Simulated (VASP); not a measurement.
# Mg3WSe2 (an interface model) in VASP: relaxation of the atoms with PBEsol+D4

Aim: the relaxation of the atoms of Mg3WSe2 (an interface model) with PBEsol+D4.

Program: VASP 6.6.1. These are calculated values, not measurements. Logs are shortened: lines on timing, memory, paths and dates and some standing lists are left out, and cuts for length are marked.

### 1 The cell of the first run

The cell holds layers of an interface, 6 atoms: a = 3.250 Å, b = 3.250 Å, c = 25.397 Å, α = 90.00°, β = 90.00°, γ = 120.00°.

### 2 Relaxation of the atoms, PBEsol+D4

Contents of INCAR:

```
  PREC = Accurate
  ENCUT = 520
  EDIFF = 1E-7
  ISMEAR = 1
  SIGMA = 0.1
  LREAL = F
  LASPH = T
  NELM = 120
  ALGO = Normal
  ISIF = 2
  LWAVE = F
  LCHARG = F
  LDIPOL = T
  IDIPOL = 3
  DIPOL = 0.5 0.5 0.513
  GGA = PS
  IVDW = 13
  IBRION = 2
  NSW = 80
  EDIFFG = -0.02
  GGA_COMPAT = F
  NELMIN = 4
  NELMDL = -8
```

Contents of KPOINTS:

```
Automatic mesh
0
Gamma
  12 12 1
```

Contents of POSCAR:

```
Mg3WSe2
1.0
    3.2499139867      0.0000000000      0.0000000000
   -1.6249569934      2.8145080726      0.0000000000
    0.0000000000      0.0000000000     25.3967271206
Mg Se W
3 2 1
Selective dynamics
Direct
    0.6666666667      0.3333333333      0.2756260666  F F F
    0.3333333333      0.6666666667      0.3765332714  T T T
    0.6666666667      0.3333333333      0.4751452667  T T T
    0.6666666667      0.3333333333      0.5838312748  T T T
    0.6666666667      0.3333333333      0.7166025058  T T T
    0.3333333333      0.6666666667      0.6504358951  T T T
```

Potentials or basis: VASP PAW PBE potentials, release 64 (Mg, Se, W_sv).

Command:

```console
$ cat potpaw_PBE.64/Mg/POTCAR potpaw_PBE.64/Se/POTCAR potpaw_PBE.64/W_sv/POTCAR > POTCAR
$ mpirun -np 1 vasp_std > vasp.out
```

OUTCAR:

```text
PREC = Accurate
   ENCUT = 520
   EDIFF = 1E-7
   ISMEAR = 1
   LREAL = F
   LASPH = T
   NELM = 120
   ISIF = 2
   GGA = PS
   IVDW = 13
   IBRION = 2
   NSW = 80
   EDIFFG = -0.02
   NELMIN = 4
   NELMDL = -8

 ion  position               nearest neighbor table
   1  0.667  0.333  0.276-   2 3.18   2 3.18   2 3.18
   2  0.333  0.667  0.377-   3 3.13   3 3.13   3 3.13   1 3.18   1 3.18   1 3.18
   3  0.667  0.333  0.475-   4 2.76   2 3.13   2 3.13   2 3.13
   4  0.667  0.333  0.584-   6 2.53   6 2.53   6 2.53   3 2.76
   5  0.667  0.333  0.717-   6 2.52   6 2.52   6 2.52
   6  0.333  0.667  0.650-   5 2.52   5 2.52   5 2.52   4 2.53   4 2.53   4 2.53

  LATTYP: Found a hexagonal cell.
 ALAT       =     3.2499139867
 C/A-ratio  =     7.8145843935

  Lattice vectors:

 A1 = (   3.2499139867,   0.0000000000,   0.0000000000)
 A2 = (  -1.6249569934,   2.8145080726,   0.0000000000)
 A3 = (   0.0000000000,   0.0000000000,  25.3967271206)

Analysis of symmetry for initial positions (statically):
=====================================================================
 Subroutine PRICEL returns:
 Original cell was already a primitive cell.

 Routine SETGRP: Setting up the symmetry group for a
 hexagonal supercell.

 Subroutine GETGRP returns: Found  6 space group operations
 (whereof  6 operations were pure point group operations)
 out of a pool of 24 trial point group operations.

The static configuration has the point symmetry C_3v.

Analysis of symmetry for dynamics (positions and initial velocities):
=====================================================================
 Subroutine PRICEL returns:
 Original cell was already a primitive cell.

 Routine SETGRP: Setting up the symmetry group for a
 hexagonal supercell.

 Subroutine GETGRP returns: Found  6 space group operations
 (whereof  6 operations were pure point group operations)
 out of a pool of 24 trial point group operations.

The dynamic configuration has the point symmetry C_3v.

Analysis of constrained symmetry for selective dynamics:
=====================================================================
 Subroutine PRICEL returns:
 Original cell was already a primitive cell.

 Routine SETGRP: Setting up the symmetry group for a
 hexagonal supercell.

 Subroutine GETGRP returns: Found  6 space group operations
 (whereof  6 operations were pure point group operations)
 out of a pool of 24 trial point group operations.

The constrained configuration has the point symmetry C_3v.

 Subroutine INISYM returns: Found  6 space group operations
 (whereof  6 operations are pure point group operations),
 and found     1 'primitive' translations

----------------------------------------------------------------------------------------

                                     Primitive cell

  volume of cell :     232.3016

  direct lattice vectors                    reciprocal lattice vectors
     3.249913987  0.000000000  0.000000000     0.307700451  0.177650938  0.000000000
    -1.624956993  2.814508073  0.000000000     0.000000000  0.355301877  0.000000000
     0.000000000  0.000000000 25.396727121     0.000000000  0.000000000  0.039375152

  length of vectors
     3.249913987  3.249913987 25.396727121     0.355301877  0.355301877  0.039375152

  position of ions in fractional coordinates (direct lattice)
     0.666666667  0.333333333  0.275626067
     0.333333333  0.666666667  0.376533271
     0.666666667  0.333333333  0.475145267
     0.666666667  0.333333333  0.583831275
     0.666666667  0.333333333  0.716602506
     0.333333333  0.666666667  0.650435895

  ion indices of the primitive-cell ions
   primitive index   ion index
                 1           1
                 2           2
                 3           3
                 4           4
                 5           5
                 6           6

----------------------------------------------------------------------------------------

 KPOINTS: Automatic mesh

Automatic generation of k-mesh.
 Grid dimensions read from file:
 generate k-points for:   12   12    1

 Generating k-lattice:

  Cartesian coordinates                     Fractional coordinates (reciprocal lattice)
     0.025641704  0.014804245  0.000000000     0.083333333  0.000000000  0.000000000
     0.000000000  0.029608490  0.000000000     0.000000000  0.083333333  0.000000000
     0.000000000  0.000000000  0.039375152     0.000000000  0.000000000  1.000000000

  Length of vectors
     0.029608490  0.029608490  0.039375152

  Shift w.r.t. Gamma in fractional coordinates (k-lattice)
     0.000000000  0.000000000  0.000000000

 Subroutine IBZKPT returns following result:
 ===========================================

 Found     19 irreducible k-points:

 Following reciprocal coordinates:
            Coordinates               Weight
  0.000000  0.000000  0.000000      1.000000
  0.083333  0.000000  0.000000      6.000000
  0.166667  0.000000  0.000000      6.000000
  0.250000  0.000000  0.000000      6.000000
  0.333333  0.000000  0.000000      6.000000
  0.416667  0.000000  0.000000      6.000000
[... 11 lines left out ...]
  0.333333  0.250000  0.000000     12.000000
  0.333333  0.333333  0.000000      2.000000
   k-points           NKPTS =     19   k-points in BZ     NKDIM =     19   number of bands    NBANDS=     20
   number of dos      NEDOS =    301   number of ions     NIONS =      6
   total plane-waves  NPLWV = 110592
   dimension x,y,z NGX =    24 NGY =   24 NGZ =  192
   dimension x,y,z NGXF=    48 NGYF=   48 NGZF=  384
   ions per type =               3   2   1
   NGX,Y,Z   is equivalent  to a cutoff of  12.28, 12.28, 12.57 a.u.
   NGXF,Y,Z  is equivalent  to a cutoff of  24.55, 24.55, 25.14 a.u.
 SYSTEM =  unknown system
   PREC   = accura    normal or accurate (medium, high low for compatibility)
   ISTART =      0    job   : 0-new  1-cont  2-samecut
   ICHARG =      2    charge: 1-file 2-atom 10-const
   ISPIN  =      1    spin polarized calculation?
   LNONCOLLINEAR =      F non collinear calculations
   LSORBIT =      F    spin-orbit coupling
   LASPH  =      T    aspherical Exc in radial PAW
   ENCUT  =  520.0 eV  38.22 Ry    6.18 a.u.   6.04  6.04 47.22*2*pi/ulx,y,z
   NELM   =    120;   NELMIN=  4; NELMDL= -8     # of ELM steps
   EDIFF  = 0.1E-06   stopping-criterion for ELM
   LREAL  =      F    real-space projection
   EDIFFG = -.2E-01   stopping-criterion for IOM
   NSW    =     80    number of steps for IOM
   IBRION =      2    ionic relax: 0-MD 1-quasi-New 2-CG
   NFREE  =      1    steps in history (QN), initial steepest desc. (CG)
   ISIF   =      2    stress and relaxation
   ISYM   =      2    0-nonsym 1-usesym 2-fastsym
   POTIM  = 0.5000    time-step for ionic-motion
   TEBEG  =    0.0;   TEEND  =   0.0 temperature during run
   PSTRESS=    0.0 pullay stress
   NELECT =      32.0000    total number of electrons
   NUPDOWN=      -1.0000    fix difference up-down
   EMIN   =  10.00;   EMAX   =-10.00  energy-range for DOS
   EFERMI =   0.00;   METHOD = LEGACY
   ISMEAR =     1;   SIGMA  =   0.10  broadening in eV -4-tet -1-fermi 0-gaus
   EFERMI_NEDOS =   21; number of points for ismear=-14 and -15
   IALGO  =     38    algorithm
   IMIX   =      4    mixing-type and parameters
     AMIX     =   0.40;   BMIX     =  1.00
     AMIX_MAG =   1.60;   BMIX_MAG =  1.00
  volume/ion in A,a.u.               =      38.72       261.27
  Fermi-wavevector in a.u.,A,eV,Ry     =   0.845488  1.597741  9.726124  0.714850
  Thomas-Fermi vector in A             =   1.960684
   LORBIT       =      0    0 simple, 1 ext, 2 COOP (PROOUT), +10 PAW based schemes
   GGA     = PS    functional components
   LHFCALC =     F    Hartree Fock is set to
   AEXX    =    0.0000 exact exchange contribution
   IVDW    =    13    specifies the selected vdW correction
   LEPSILON=     F    determine dielectric tensor
   LRPA    =     F    only Hartree local field effects (RPA)
 conjugate gradient relaxation of ions
 non-spin polarized calculation
 Methfessel and Paxton  Order N= 1 SIGMA  =   0.10
  energy-cutoff  :      520.00
  volume of cell :      232.30
 maximum number of plane-waves:      6330
   NGX = 13   NGY = 13   NGZ = 95

 dipolmoment           0.000000      0.000000     -0.006237 electrons x Angstroem

--------------------------------------- Ionic step        1  -------------------------------------------

 number of electron      32.0000002 magnetization

 Free energy of the ion-electron system (eV)
  ---------------------------------------------------
  ext. energy  EPLUGINS =         0.00000000
  ---------------------------------------------------
  free energy    TOTEN  =       -27.84121250 eV

  energy without entropy =      -27.83776953  energy(sigma->0) =      -27.84006484

------------------------ aborting loop because EDIFF is reached ----------------------------------------

 vacuum level on the upper side and lower side of the slab       (xc-potential included)        -0.010        -0.385

  DFT-D4 for vdW energy calculation

  Edisp (eV):   -0.92185

  FORCE on cell =-STRESS in cart. coord.  units (eV):
  Direction    XX          YY          ZZ          XY          YZ          ZX
  --------------------------------------------------------------------------------------
  -------------------------------------------------------------------------------------
  Total      -0.40764    -0.40764    -0.07997     0.00000     0.00000     0.00000
  in kB      -2.81150    -2.81150    -0.55156     0.00000     0.00000     0.00000
  external pressure =       -2.06 kB  Pullay stress =        0.00 kB
[... 157 lines left out ...]
  energy  without entropy=      -28.7598211676  energy(sigma->0) =      -28.76213024

--------------------------------------- Ionic step        5  -------------------------------------------

 number of electron      32.0000002 magnetization

 dipolmoment           0.000000      0.000000      0.017995 electrons x Angstroem

 Free energy of the ion-electron system (eV)
  ---------------------------------------------------
  ext. energy  EPLUGINS =         0.00000000
  ---------------------------------------------------
  free energy    TOTEN  =       -27.84174862 eV

  energy without entropy =      -27.83829510  energy(sigma->0) =      -27.84059745

 E-fermi :   1.1280     XC(G=0):  -5.8755

 val. band max:        1.0965564911   @ k =   0.3333   0.1667   0.0000
 cond. band min:       1.1412123979   @ k =   0.1667   0.0833   0.0000
 fundamental gap:      0.0446559068
 Fermi energy:         1.1280234192

 k-point     1 :       0.0000    0.0000    0.0000
  band No.  band energies     occupation
      1     -74.1730      2.00000
      2     -38.4620      2.00000
      3     -38.2825      2.00000
      4     -38.2825      2.00000
      5     -15.3531      2.00000
      6     -14.0954      2.00000
[... 12 lines left out ...]
     19       2.6692     -0.00000
[... 400 lines left out ...]
      6     -12.6994      2.00000
[... 12 lines left out ...]
     19       1.6980     -0.00000
     20       2.4965     -0.00000

------------------------ aborting loop because EDIFF is reached ----------------------------------------

 vacuum level on the upper side and lower side of the slab       (xc-potential included)         0.076        -0.321

  DFT-D4 for vdW energy calculation

  Edisp (eV):   -0.92156

  FORCE on cell =-STRESS in cart. coord.  units (eV):
  Direction    XX          YY          ZZ          XY          YZ          ZX
  --------------------------------------------------------------------------------------
  -------------------------------------------------------------------------------------
  Total      -0.28695    -0.28695    -0.09773     0.00000     0.00000     0.00000
  in kB      -1.97912    -1.97912    -0.67405     0.00000     0.00000     0.00000
  external pressure =       -1.54 kB  Pullay stress =        0.00 kB
[... 21 lines left out ...]
  FREE ENERGIE OF THE ION-ELECTRON SYSTEM (eV)
  ---------------------------------------------------
  free  energy   TOTEN  =       -28.7633037757 eV

  energy  without entropy=      -28.7598502496  energy(sigma->0) =      -28.76215260

 reached required accuracy - stopping structural energy minimisation

 vacuum level on the upper side and lower side of the slab         4.813         4.408
```

Run time: 12 min. Hardware: 1 thread of Intel Xeon 8259CL, shared host; peak memory 0.41 GiB.

What came out:

```
Free energy                : -28.7633 eV
Energy gained by relaxing  : 0.0 meV/atom
Ionic steps                : 5
Band gap on the k mesh     : zero (bands 16 and 17 overlap by 0.11 eV)
Dispersion energy per atom : -0.154 eV
```

Step by step:
| step | energy change (eV) | largest force on free atoms (eV/Å) | pressure (GPa) |
| --- | --- | --- | --- |
| 1 | 0.0000 | 0.0627 | -0.21 |
| 2 | -0.0002 | 0.0511 | 0.09 |
| 3 | -0.0002 | 0.0438 | 0.07 |
| 4 | -0.0002 | 0.0384 | -0.28 |
| 5 | -0.0002 | 0.0101 | -0.15 |

Final structure:
```cif
data_structure
_symmetry_space_group_name_H-M 'P 1'
_symmetry_Int_Tables_number 1
_cell_length_a 3.2499
_cell_length_b 3.2499
_cell_length_c 25.3967
_cell_angle_alpha 90.000
_cell_angle_beta 90.000
_cell_angle_gamma 120.000
_cell_volume 232.30
loop_
_atom_site_label
_atom_site_type_symbol
_atom_site_fract_x
_atom_site_fract_y
_atom_site_fract_z
_atom_site_occupancy
Mg1 Mg 0.66667 0.33333 0.27563 1
Mg2 Mg 0.33333 0.66667 0.37657 1
Mg3 Mg 0.66667 0.33333 0.47511 1
Se1 Se 0.66667 0.33333 0.58368 1
Se2 Se 0.66667 0.33333 0.71672 1
W1 W 0.33333 0.66667 0.65044 1
```

Levels at points of the mesh, in eV from the Fermi level:
| k point | band 13 | band 14 | band 15 | band 16 | band 17 | band 18 | band 19 | band 20 |
| --- | --- | --- | --- | --- | --- | --- | --- | --- |
| (0.00, 0.00, 0.00) | -2.57 | -2.54 | -2.54 | -1.88 | 0.19 | 1.54 | 1.54 | 1.83 |
| (0.50, 0.00, 0.00) | -2.28 | -1.77 | -1.75 | -0.82 | -0.06 | 1.03 | 1.22 | 1.63 |

Caveat: the PAW data sets were made with another functional, which shifts forces and pressure a little; spin-orbit coupling is left out, which moves the levels of the heavy elements.

The gap in the log of VASP goes by the Fermi energy; the results here count the filled bands.